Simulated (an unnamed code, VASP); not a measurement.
# One calculation of ScAgTe2, two programs

Contents of POSCAR:

```
ScAgTe2
1.0
    2.1060068624      1.2159036289      7.0056316388
   -2.1060068624      1.2159036289      7.0056316388
    0.0000000000     -2.4318072578      7.0056316388
Ag Sc Te
1 1 2
Direct
    1.0000000000      0.0000000000      0.0000000000
    0.5000000000      0.5000000000      0.5000000000
    0.2465396917      0.2465396917      0.2465396917
    0.7534603083      0.7534603083      0.7534603083
```

INCAR.step1

```
SYSTEM = ScAgTe2
PREC = Accurate ; ENCUT = 520
ISMEAR = 0 ; SIGMA = 0.01
LREAL = .False. ; LASPH = .True.
NELM = 60 ; NBANDS = 25
GGA = PE ; ALGO = Normal
EDIFF = 1E-4 ; LWAVE = .True.
LCHARG = .False.
```

The input INCAR.step2:

```
SYSTEM = ScAgTe2
PREC = Accurate ; ENCUT = 520
EDIFF = 1E-6 ; ISMEAR = 0
SIGMA = 0.01 ; LREAL = .False.
LASPH = .True. ; NELM = 60
ALGO = Normal ; ISIF = 2
LWAVE = .False. ; LCHARG = .False.
METAGGA = R2SCAN ; LMIXTAU = .True.
NBANDS = 25 ; ISTART = 1
```

Contents of KPOINTS:

```
Automatic mesh
0
Gamma
  8 8 8
  0 0 0
```

Input for the unnamed code:

```yaml
crystal:
  lattice:
    - [2.1060068624, 1.2159036289, 7.0056316388]
    - [-2.1060068624, 1.2159036289, 7.0056316388]
    - [0.0, -2.4318072578, 7.0056316388]
  atoms:
    - { symbol: Ag, position: [1.0, 0.0, 0.0] }
    - { symbol: Sc, position: [0.5, 0.5, 0.5] }
    - { symbol: Te, position: [0.2465396917, 0.2465396917, 0.2465396917] }
    - { symbol: Te, position: [0.7534603083, 0.7534603083, 0.7534603083] }
kpoints:
  mp_grid: { grid: [8, 8, 8] }
  band_path:
    path:
      - [0.0, 0.0, 0.0]
      - [0.5, 0.5, 0.5]
      - [0.8132510794, 0.1867489206, 0.5]
      - [0.5, -0.1867489206, 0.1867489206]
      - [0.5, 0.0, 0.0]
      - [0.3433744603, -0.3433744603, 0.0]
      - [0.6566255397, 0.0, 0.3433744603]
      - [0.5, 0.0, 0.5]
      - [0.0, 0.5, 0.5]
    npoints: 1
hamiltonian:
  xc: r2scan
scf:
  occupations: { method: fixed }
  n_extra_bands: 5
output:
  forces: true
  stress: true
  eigenvalues: true
```

Alike in both runs: task single point; functional r2SCAN; k mesh 8 × 8 × 8; no spin polarisation.

```csv
,VASP,unnamed code
version,VASP 6.6.1,unnamed code
potentials or method,"VASP PAW PBE potentials, release 64 (Ag, Sc_sv, Te)","plane waves, PAW"
plane-wave cutoff (eV),520,500
occupations,"gaussian, width 0.01 eV",fixed
valence electrons in the cell,34,62
```

The unnamed code gave:

* gap on the k mesh at the Fermi level (eV): 0.62
* pressure (GPa): 0.0
* rms of the force components (eV/Å): 0.002

What did VASP give for the same quantities?

gap on the k mesh at the Fermi level (eV): 0.62; pressure (GPa): 0.1; rms of the force components (eV/Å): 0.015.

VASP's potentials were made for PBE, not for r2SCAN. Atom by atom the forces differ by 0.013 eV/Å (rms over components). VASP's potentials hold 34 valence electrons a cell and the unnamed code's 62, so a difference there can come from the potentials and not from the codes.

Spin-orbit coupling is off throughout.

How long it took:

- unnamed code: 44 s of wall time on 2 threads of an Arm Neoverse N1, started by `dft run input.yaml --threads 2 --pin off --max-ram 2764MiB --backend cpu --events-out ev --progress --plain --runs-dir out`.

Each time is that of a single run on a shared host, so it is rough. A time includes anything else that the run computed. The unnamed code was a development build.
